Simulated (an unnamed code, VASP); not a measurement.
# Two plane-wave programs on Li3SiN2

Contents of INCAR:

```
SYSTEM = Li3SiN2
PREC = Accurate ; ENCUT = 520
EDIFF = 1E-6 ; ISMEAR = 0
SIGMA = 0.1 ; LREAL = .FALSE.
LASPH = .TRUE. ; NELM = 150
ALGO = Normal ; ISIF = 2
LWAVE = .FALSE. ; LCHARG = .TRUE.
ISPIN = 2 ; MAGMOM = 0 0 0 0 1 1
LORBIT = 11 ; GGA = PE
LELF = .TRUE. ; LVHAR = .TRUE.
NBANDS = 24
```

Contents of KPOINTS:

```
regular mesh
0
G
  4 4 4
  0 0 0
```

File POSCAR:

```
Li3SiN2
1.0
    4.2149283100      0.0000000000      0.0000000000
    0.0000000000      4.2149283100      0.0000000000
    0.0000000000      0.0000000000      4.7031613800
Li Si N
3 1 2
Direct
    0.5000000000      0.5000000000      0.5000000000
    0.0000000000      0.5000000000      0.5000000000
    0.5000000000      0.0000000000      0.5000000000
    0.0000000000      0.0000000000      0.0000000000
    0.0000000000      0.0000000000      0.5000000000
    0.5000000000      0.5000000000      0.0000000000
```

Input for the unnamed code:

```yaml
crystal:
  lattice:
    - [4.21492831, 0.0, 0.0]
    - [0.0, 4.21492831, 0.0]
    - [0.0, 0.0, 4.70316138]
  atoms:
    - { symbol: Li, position: [0.5, 0.5, 0.5] }
    - { symbol: Li, position: [0.0, 0.5, 0.5] }
    - { symbol: Li, position: [0.5, 0.0, 0.5] }
    - { symbol: Si, position: [0.0, 0.0, 0.0] }
    - { symbol: "N", position: [0.0, 0.0, 0.5], spin: 1.0 }
    - { symbol: "N", position: [0.5, 0.5, 0.0], spin: 1.0 }
basis:
  ecutwfc: 420
kpoints:
  mp_grid: { grid: [4, 4, 4] }
hamiltonian:
  xc: pbe
scf:
  occupations: { method: gaussian, width: 0.1 }
  lower_state_search: "off"
output:
  forces: true
  stress: true
  eigenvalues: true
  populations: true
magnetization:
  spin_polarized: true
```

Alike in both runs: task single point; functional PBE; k mesh 4 × 4 × 4; occupations gaussian, width 0.1 eV; collinear spin.

|  | VASP | unnamed code |
| --- | --- | --- |
| version | VASP 6.6.1 | unnamed code |
| potentials or method | VASP PAW PBE potentials, release 64 (Li_sv, Si, N) | scalar-relativistic, plane waves, PAW |
| plane-wave cutoff (eV) | 520 | 420 |
| valence electrons in the cell | 23 | 23 |

|  | VASP | unnamed code | unnamed code less VASP |
| --- | --- | --- | --- |
| gap on the k mesh at the Fermi level (eV) | none | none | - |
| net moment per atom (μB) | 0.00 | 0.00 | 0.000 |

A gap of «none» marks a metal or a gap that the smearing closes. With one functional, cell and mesh, what is left measures potentials, basis and numerics. The unnamed code's warnings: seeded moment not kept.

The k mesh is coarse, so the values compare programs but aren't converged. Noted on VASP's run: the cutoff is under 1.25 times that of the potentials, so the pressure is a little rough.

Run times:

|  | unnamed code | VASP |
| --- | --- | --- |
| wall time | 14 s | not given |
| run on | 1 thread | 1 core |
| processor | Arm Neoverse V1 | Intel Xeon Platinum 8559C (Emerald Rapids) |
| launch command | `dft run input.yaml --threads 1 --pin off --max-ram 2560MiB --backend cpu --events-out ev --progress --plain --runs-dir out` | `mpirun -np 1 vasp_std > vasp.out` |

Each time is that of a single run on a shared host, so it is rough. A time includes anything else that the run computed. The unnamed code was a development build. These times show the scale of the cost.
